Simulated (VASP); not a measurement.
# FeIBr in VASP: further runs, part 2 of 2

VASP 6.6.1. The steps go on from the part before.

### 3 Relaxation of cell and atoms, PBEsol

This run uses another cell than the first one.

Input file INCAR:

```
SYSTEM = FeIBr
PREC = Accurate ; ENCUT = 500
EDIFF = 1E-7 ; ISMEAR = -1
SIGMA = 0.02 ; LREAL = .FALSE.
LASPH = .TRUE. ; NELM = 120
ALGO = Normal ; ISIF = 3
LWAVE = .FALSE. ; LCHARG = .FALSE.
LDIPOL = .TRUE. ; IDIPOL = 3
DIPOL = 0.5 0.5 0.300 ; GGA = PS
IBRION = 2 ; NSW = 80
EDIFFG = -0.005 ; GGA_COMPAT = .FALSE.
NELMIN = 4 ; NELMDL = -8
LATTICE_CONSTRAINTS = .TRUE. .TRUE. .FALSE.
```

Input file KPOINTS:

```
regular mesh
0
G
  12 12 1
  0 0 0
```

Input file POSCAR:

```
FeIBr
1.0
    3.7472243409      0.0000000000      0.0000000000
   -1.8736121704      3.2451914729      0.0000000000
    0.0000000000      0.0000000000     30.0400842064
Fe Br I
1 1 1
Direct
    0.0000000000      0.0000000000      0.2997092159
    0.3333333333      0.6666666667      0.3443474493
    0.6666666667      0.3333333333      0.2547424131
```

Potentials or basis: VASP PAW PBE potentials, release 64 (Fe, Br, I).

On the command line:

```sh
$ cat potpaw_PBE.64/Fe/POTCAR potpaw_PBE.64/Br/POTCAR potpaw_PBE.64/I/POTCAR > POTCAR
$ mpirun -np 1 vasp_std > vasp.out
```

OUTCAR:

```text
SYSTEM = FeIBr
   PREC = Accurate
   ENCUT = 500
   EDIFF = 1E-7
   ISMEAR = -1
   LREAL = .FALSE.
   LASPH = .TRUE.
   NELM = 120
   ISIF = 3
   GGA = PS
   IBRION = 2
   NSW = 80
   EDIFFG = -0.005
   NELMIN = 4
   NELMDL = -8

 ion  position               nearest neighbor table
   1  0.000  0.000  0.300-   2 2.55   2 2.55   2 2.55   3 2.55   3 2.55   3 2.55
   2  0.333  0.667  0.344-   1 2.55   1 2.55   1 2.55
   3  0.667  0.333  0.255-   1 2.55   1 2.55   1 2.55

  LATTYP: Found a hexagonal cell.
 ALAT       =     3.7472243409
 C/A-ratio  =     8.0166228316

  Lattice vectors:

 A1 = (   3.7472243409,   0.0000000000,   0.0000000000)
 A2 = (  -1.8736121704,   3.2451914729,   0.0000000000)
 A3 = (   0.0000000000,   0.0000000000,  30.0400842064)

[... 492 lines left out ...]
      5      -6.5904      2.00000
      6      -5.0985      2.00000
      7      -4.3451      2.00000
      8      -4.3451      2.00000
      9      -3.3967      2.00000
     10      -3.3967      2.00000
     11      -2.8764      2.00000
     12      -0.9864      0.00000
     13      -0.9864      0.00000
     14       0.7401      0.00000
[... 313 lines left out ...]
      4      -8.4121      2.00000
      5      -8.0326      2.00000
      6      -6.8251      2.00000
      7      -6.1451      2.00000
      8      -5.9238      2.00000
      9      -3.1741      2.00000
     10      -2.7750      2.00000
     11      -2.7497      2.00000
     12      -1.9222      0.00000
     13      -1.5909      0.00000
     14       2.4583      0.00000
     15       3.3310      0.00000

------------------------ aborting loop because EDIFF is reached ----------------------------------------

 vacuum level on the upper side and lower side of the slab       (xc-potential included)         0.376        -0.406

  FORCE on cell =-STRESS in cart. coord.  units (eV):
  Direction    XX          YY          ZZ          XY          YZ          ZX
  --------------------------------------------------------------------------------------
  -------------------------------------------------------------------------------------
  Total       -0.0096515     -0.0096515      0.0003074     -0.0000000     -0.0000000     -0.0000000
  in kB       -0.0439476     -0.0439476      0.0013997     -0.0000000     -0.0000000     -0.0000000
  external PRESSURE =      -0.0288319 kB  Pullay stress =       0.0000000 kB
[... 18 lines left out ...]
  FREE ENERGIE OF THE ION-ELECTRON SYSTEM (eV)
  ---------------------------------------------------
  free  energy   TOTEN  =       -12.7279537719 eV

  energy  without entropy=      -12.7279537682  energy(sigma->0) =      -12.72795377

 reached required accuracy - stopping structural energy minimisation

 vacuum level on the upper side and lower side of the slab         2.318         1.521
```

Wall time 17 min (1 thread of AMD EPYC 7R13 (Zen 3), shared host); peak memory 0.51 GiB.

What came out:

```
Free energy                           : -12.7280 eV
Relaxed cell                          : a = 3.678 Å, b = 3.678 Å, c = 30.040 Å, α = 90.00°, β = 90.00°, γ = 120.00°
Space group after relaxing (to 0.1 Å) : P3m1 (No. 156)
Energy gained by relaxing             : 15.8 meV/atom
Ionic steps                           : 9
Largest force after relaxing          : 0.004 eV/Å
Band gap on the k mesh                : 0.70 eV (least direct gap 0.75 eV)
```

Forces in eV/Å, atoms in the order of the input:
```
Fe   0.000  0.000  0.004
Br   0.000  0.000 -0.001
I    0.000  0.000 -0.003
```

Step by step:
```
step  energy change (eV)  largest force (eV/Å)  pressure (GPa)  volume (Å³)
   1              0.0000                0.5332           -0.70       365.30
   2             -0.0400                0.1403            0.28       344.99
   3             -0.0465                0.0748           -0.01       350.23
   4             -0.0469                0.0528           -0.01       350.69
   5             -0.0473                0.0112            0.00       351.64
   6             -0.0473                0.0108            0.00       351.73
   7             -0.0473                0.0106            0.00       351.77
   8             -0.0473                0.0012           -0.01       351.90
   9             -0.0473                0.0039            0.00       351.86
```

Final structure:
```xyz
3
Lattice="3.6776 0.0000 0.0000 -1.8388 3.1849 0.0000 0.0000 0.0000 30.0401" Properties=species:S:1:pos:R:3 pbc="T T T"
Fe    0.0000    0.0000    9.0016
Br    0.0000    2.1233   10.3180
I     1.8388    1.0616    7.6805
```

Levels at points of the mesh, in eV from the valence-band top:
| k point | band 9 | band 10 | band 11 | band 12 | band 13 | band 14 |
| --- | --- | --- | --- | --- | --- | --- |
| (0.00, 0.00, 0.00) | -0.75 | -0.75 | -0.23 | 1.66 | 1.66 | 3.38 |
| (0.50, 0.00, 0.00) | -0.80 | -0.29 | -0.25 | 1.31 | 1.40 | 3.76 |

Caveat: the relaxation moved the vacuum too, so the length across it says nothing of the material; the PAW data sets were made with another functional, which shifts forces and pressure a little; spin-orbit coupling is left out, which moves the levels of the heavy elements; the run has no spin polarisation.

### 4 Relaxation of cell and atoms, LDA

This run uses another cell than the first one.

Input file INCAR:

```
ALGO = Normal ; DIPOL = 0.5 0.5 0.300
EDIFF = 1E-7 ; EDIFFG = -0.005
ENCUT = 500 ; GGA_COMPAT = F
IBRION = 2 ; IDIPOL = 3
ISIF = 3 ; ISMEAR = -1
LASPH = T ; LATTICE_CONSTRAINTS = .TRUE. .TRUE. .FALSE.
LCHARG = F ; LDIPOL = T
LREAL = F ; LWAVE = F
NELM = 120 ; NELMDL = -8
NELMIN = 4 ; NSW = 80
PREC = Accurate ; SIGMA = 0.02
```

Input file KPOINTS:

```
k-points
0
Gamma
  12 12 1
```

POSCAR is that of step 3.

Potentials or basis: VASP PAW LDA potentials, release 64 (Fe, Br, I).

On the command line:

```sh
$ cat potpaw_LDA.64/Fe/POTCAR potpaw_LDA.64/Br/POTCAR potpaw_LDA.64/I/POTCAR > POTCAR
$ mpirun -np 1 vasp_std > vasp.out
```

OUTCAR:

```text
EDIFF = 1E-7
   EDIFFG = -0.005
   ENCUT = 500
   IBRION = 2
   ISIF = 3
   ISMEAR = -1
   LASPH = T
   LREAL = F
   NELM = 120
   NELMDL = -8
   NELMIN = 4
   NSW = 80
   PREC = Accurate

 ion  position               nearest neighbor table
   1  0.000  0.000  0.300-   2 2.55   2 2.55   2 2.55   3 2.55   3 2.55   3 2.55
   2  0.333  0.667  0.344-   1 2.55   1 2.55   1 2.55
   3  0.667  0.333  0.255-   1 2.55   1 2.55   1 2.55

  LATTYP: Found a hexagonal cell.
 ALAT       =     3.7472243409
 C/A-ratio  =     8.0166228316

  Lattice vectors:

 A1 = (   3.7472243409,   0.0000000000,   0.0000000000)
 A2 = (  -1.8736121704,   3.2451914729,   0.0000000000)
 A3 = (   0.0000000000,   0.0000000000,  30.0400842064)

Analysis of symmetry for initial positions (statically):
=====================================================================
 Subroutine PRICEL returns:
 Original cell was already a primitive cell.

 Routine SETGRP: Setting up the symmetry group for a
 hexagonal supercell.

 Subroutine GETGRP returns: Found  6 space group operations
 (whereof  6 operations were pure point group operations)
 out of a pool of 24 trial point group operations.

The static configuration has the point symmetry C_3v.

Analysis of symmetry for dynamics (positions and initial velocities):
=====================================================================
 Subroutine PRICEL returns:
[... 347 lines left out ...]
  ext. energy  EPLUGINS =         0.00000000
  ---------------------------------------------------
  free energy    TOTEN  =       -13.65171989 eV

  energy without entropy =      -13.65171988  energy(sigma->0) =      -13.65171988

 E-fermi :  -2.3689     XC(G=0):  -2.3432

 val. band max:       -2.7078861820   @ k =   0.1667   0.0833   0.0000
 cond. band min:      -2.0446868433   @ k =   0.2500   0.2500   0.0000
 fundamental gap:      0.6631993387
 Fermi energy:        -2.3689241971

 k-point     1 :       0.0000    0.0000    0.0000
  band No.  band energies     occupation
      1     -19.2557      2.00000
      2     -17.3226      2.00000
      3      -8.6798      2.00000
      4      -6.7886      2.00000
      5      -6.7886      2.00000
      6      -5.2231      2.00000
      7      -4.3825      2.00000
      8      -4.3825      2.00000
      9      -3.5285      2.00000
     10      -3.5285      2.00000
     11      -2.9512      2.00000
     12      -0.9799      0.00000
     13      -0.9799      0.00000
     14       0.6371      0.00000
[... 313 lines left out ...]
      4      -8.6456      2.00000
      5      -8.2564      2.00000
      6      -6.9892      2.00000
      7      -6.3096      2.00000
      8      -6.0711      2.00000
      9      -3.2780      2.00000
     10      -2.8432      2.00000
     11      -2.8209      2.00000
     12      -2.0248      0.00000
     13      -1.6754      0.00000
     14       2.3982      0.00000
     15       3.2256      0.00000

------------------------ aborting loop because EDIFF is reached ----------------------------------------

 vacuum level on the upper side and lower side of the slab       (xc-potential included)         0.343        -0.452

  FORCE on cell =-STRESS in cart. coord.  units (eV):
  Direction    XX          YY          ZZ          XY          YZ          ZX
  --------------------------------------------------------------------------------------
  -------------------------------------------------------------------------------------
  Total        0.0026271      0.0026271     -0.0013403      0.0000000      0.0000000      0.0000000
  in kB        0.0122397      0.0122397     -0.0062444      0.0000000      0.0000000      0.0000000
  external PRESSURE =       0.0060783 kB  Pullay stress =       0.0000000 kB
[... 18 lines left out ...]
  FREE ENERGIE OF THE ION-ELECTRON SYSTEM (eV)
  ---------------------------------------------------
  free  energy   TOTEN  =       -13.6517198878 eV

  energy  without entropy=      -13.6517198788  energy(sigma->0) =      -13.65171988

 reached required accuracy - stopping structural energy minimisation

 vacuum level on the upper side and lower side of the slab         2.374         1.565
```

CONTCAR:

```text
FeIBr
   1.00000000000000
     3.6357643105653219   -0.0000000000017537    0.0000000000000000
    -1.8178821552356668    3.1486642551243533    0.0000000000000000
     0.0000000000000000    0.0000000000000000   30.0400842063999995
  Fe              Br              I
     1     1     1
Direct
     1.0000000000000000    0.0000000000000000    0.2996155473478014
     0.3333333332999970    0.6666666667000030    0.3429901088077100
     0.6666666667000030    0.3333333332999970    0.2561934221444901

  0.00000000E+00  0.00000000E+00  0.00000000E+00
  0.00000000E+00  0.00000000E+00  0.00000000E+00
  0.00000000E+00  0.00000000E+00  0.00000000E+00
```

Wall time 15 min (1 thread of AMD EPYC 7R13 (Zen 3), shared host); peak memory 0.41 GiB.

What came out:

- Free energy: -13.6517 eV
- Relaxed cell: a = 3.636 Å, b = 3.636 Å, c = 30.040 Å, α = 90.00°, β = 90.00°, γ = 120.00°
- Space group after relaxing (to 0.1 Å): P3m1 (No. 156)
- Energy gained by relaxing: 41.8 meV/atom
- Ionic steps: 12
- Largest force after relaxing: 0.004 eV/Å
- Band gap on the k mesh: 0.66 eV (least direct gap 0.72 eV)

Forces in eV/Å, atoms in the order of the input:
```
Fe   0.000  0.000  0.004
Br   0.000  0.000 -0.002
I    0.000  0.000 -0.002
```

The path:
```
step  energy change (eV)  largest force (eV/Å)  pressure (GPa)  volume (Å³)
   1              0.0000                0.8828           -1.14       365.30
   2             -0.1001                0.3174            0.59       332.39
   3             -0.1234                0.1199           -0.02       341.63
   4             -0.1233                0.1071            0.01       341.17
   5             -0.1244                0.0706            0.02       341.89
   6             -0.1253                0.0304            0.03       343.18
   7             -0.1253                0.0371            0.03       343.38
   8             -0.1253                0.0247           -0.04       344.66
   9             -0.1254                0.0122           -0.01       344.02
  10             -0.1254                0.0128            0.00       343.99
  11             -0.1254                0.0131            0.00       343.98
  12             -0.1254                0.0037            0.00       343.89
```

Final structure:
```xyz
3
Lattice="3.6358 0.0000 0.0000 -1.8179 3.1487 0.0000 0.0000 0.0000 30.0401" Properties=species:S:1:pos:R:3 pbc="T T T"
Fe    3.6358    0.0000    9.0005
Br    0.0000    2.0991   10.3035
I     1.8179    1.0496    7.6961
```

Levels at points of the mesh, in eV from the valence-band top:
| k point | band 7 | band 8 | band 9 | band 10 | band 11 | band 12 | band 13 | band 14 | band 15 |
| --- | --- | --- | --- | --- | --- | --- | --- | --- | --- |
| (0.00, 0.00, 0.00) | -1.67 | -1.67 | -0.82 | -0.82 | -0.24 | 1.73 | 1.73 | 3.34 | 4.28 |
| (0.50, 0.00, 0.00) | -3.57 | -3.39 | -0.86 | -0.32 | -0.26 | 1.33 | 1.43 | 3.75 | 4.83 |

Caveat: the relaxation moved the vacuum too, so the length across it says nothing of the material; spin-orbit coupling is left out, which moves the levels of the heavy elements; the run has no spin polarisation. Spin polarisation is off, so any magnetic state and its effect on volume and gap are missing.

### 5 Summary

```tsv
level	potentials or basis	cell	gap on the mesh (eV)	relaxed volume (Å³/atom)
PBE	VASP PAW PBE potentials, release 64 (Fe, Br, I)	relaxed from a = 3.839, b = 3.839, c = 18.000 Å, angles 90.0, 90.0, 120.0°, 3 atoms, atomic positions A	0.76	72.93
PBEsol	VASP PAW PBE potentials, release 64 (Fe, Br, I)	relaxed from a = 3.747, b = 3.747, c = 30.040 Å, angles 90.0, 90.0, 120.0°, 3 atoms, atomic positions B	0.70	117.29
LDA	VASP PAW LDA potentials, release 64 (Fe, Br, I)	relaxed from a = 3.747, b = 3.747, c = 30.040 Å, angles 90.0, 90.0, 120.0°, 3 atoms, atomic positions B	0.66	114.63
```

Alike in all rows: task relaxation of cell and atoms; no spin polarisation; k mesh 12 × 12 × 1; cutoff (eV) 500; smearing fermi-dirac 0.02 eV.

Caveats: the relaxation moved the vacuum too, so the length across it says nothing of the material; spin-orbit coupling is left out, which moves the levels of the heavy elements; the run has no spin polarisation; the PAW data sets were made with another functional, which shifts forces and pressure a little (at least some runs).

Total energies depend on the potentials used, so only differences within one code and one set of settings carry meaning.
